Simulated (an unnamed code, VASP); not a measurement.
**Two plane-wave programs on N**

Contents of INCAR:

```
  PREC = Accurate
  ENCUT = 600
  EDIFF = 1E-6
  ISMEAR = -1
  SIGMA = 0.08
  LREAL = False
  LASPH = True
  NELM = 60
  ALGO = Normal
  ISIF = 3
  LWAVE = False
  LCHARG = False
  GGA = PE
  IBRION = 2
  NSW = 100
  EDIFFG = -0.005
```

Contents of KPOINTS:

```
Automatic mesh
0
Gamma
  13 13 13
```

Contents of POSCAR:

```
N
1.0
    0.0000000000      2.2322827293      2.2322827293
    2.2322827293      0.0000000000      2.2322827293
    2.2322827293      2.2322827293      0.0000000000
N
2
Direct
    0.0000000000      0.0000000000      0.0000000000
    0.2500000000      0.2500000000      0.2500000000
```

Input for the unnamed code:

```yaml
crystal:
  lattice:
    - [0.0, 2.2322827293, 2.2322827293]
    - [2.2322827293, 0.0, 2.2322827293]
    - [2.2322827293, 2.2322827293, 0.0]
  atoms:
    - { symbol: "N", position: [0.0, 0.0, 0.0] }
    - { symbol: "N", position: [0.25, 0.25, 0.25] }
kpoints:
  mp_grid: { grid: [13, 13, 13] }
scf:
  occupations: { method: fermi_dirac, width: 0.08 }
hamiltonian:
  xc: pbe
  pseudopotentials: { kind: paw }
output:
  forces: true
  stress: true
relax:
  f_tol: 0.005
  max_steps: 80
  cell: {}
```

Alike in both runs: task relaxation of cell and atoms; functional PBE; k mesh 13 × 13 × 13; occupations fermi-dirac, width 0.08 eV; no spin polarisation.

|  | VASP | unnamed code |
| --- | --- | --- |
| version | VASP 6.6.1 | unnamed code |
| potentials or method | VASP PAW PBE potentials, release 64 (N) | PAW with the unnamed code's default frozen-core files, scalar-relativistic |
| plane-wave cutoff (eV) | 600 | 420 |
| valence electrons in the cell | 10 | 10 |

The unnamed code gave:

```
relaxed volume (Å³/atom)                                     : 9.16
relaxed cell length with the largest relative difference (Å) : 2.959
```

Estimate VASP's values.

relaxed volume (Å³/atom): 9.13; relaxed cell length with the largest relative difference (Å): 2.955.

Noted on VASP's run: the volume moved by over 15 %.
